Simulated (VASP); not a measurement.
Write the native input for VASP 6.6.1 that does the following.

```yaml
Task: single point
Functional: PBE
Potentials_or_basis: VASP PAW PBE potentials, release 64 (Hg, Se, Cl)
Cutoff: 520 eV
k_mesh: 3 × 3 × 3
Occupations: fermi-dirac, width 0.1 eV
Spin: no spin polarisation
Dipole_correction: no
Further_INCAR_settings: ALGO = Normal; EDIFF = 1e-06; NBANDS = 46
```

The structure of Hg2SeCl6 (a cell with a defect) lies in POSCAR:

```
Hg2SeCl6
1.0
   -0.0882640000      4.9734160000      4.8741270000
    4.8683350000     -0.0699970000      4.8558590000
    4.9694210000      5.0562350000     -0.1710830000
Hg Se Cl
2 1 6
Direct
    0.2513958637      0.2565695409      0.2371064413
    0.7368665332      0.7554341842      0.7498930174
    0.9996606407      0.9939635983      0.0035129389
    0.7556343153      0.2419278033      0.2520643179
    0.2432079409      0.7507076007      0.2398990584
    0.2359269107      0.7600924393      0.7654789618
    0.7539255105      0.2318846142      0.7722548558
    0.2567579575      0.2401085549      0.7627127190
    0.7511368908      0.7732432830      0.2357508065
```

These files were run (other wordings do the same):

INCAR

```
PREC = Accurate
ENCUT = 520
EDIFF = 1E-6
ISMEAR = -1
SIGMA = 0.1
LREAL = F
LASPH = T
NELM = 100
ALGO = Normal
ISIF = 2
LWAVE = F
LCHARG = T
GGA = PE
LELF = T
LVHAR = T
NBANDS = 46
```

KPOINTS

```
Automatic mesh
0
Gamma
  3 3 3
```

Potentials or basis: VASP PAW PBE potentials, release 64 (Hg, Se, Cl).

Launch:

```console
$ cat potpaw_PBE.64/Hg/POTCAR potpaw_PBE.64/Se/POTCAR potpaw_PBE.64/Cl/POTCAR > POTCAR
$ mpirun -np 1 vasp_std > vasp.out
```

It gave:

| Quantity | Value |
| --- | --- |
| Pressure | -0.2 GPa |
| Largest force | 0.645 eV/Å |
| Band gap on the k mesh | zero (band 36 reaches 0.58 eV, above the bottom of band 37 at -0.33 eV) |

Caveat: the k points lie up to 0.37 Å⁻¹ apart; spin-orbit coupling is left out, which moves the levels of the heavy elements.

Run time: 110 s on 1 thread of Intel(R) Xeon(R) 6975P-C (Granite Rapids), on a shared host, peak memory 0.47 GiB.
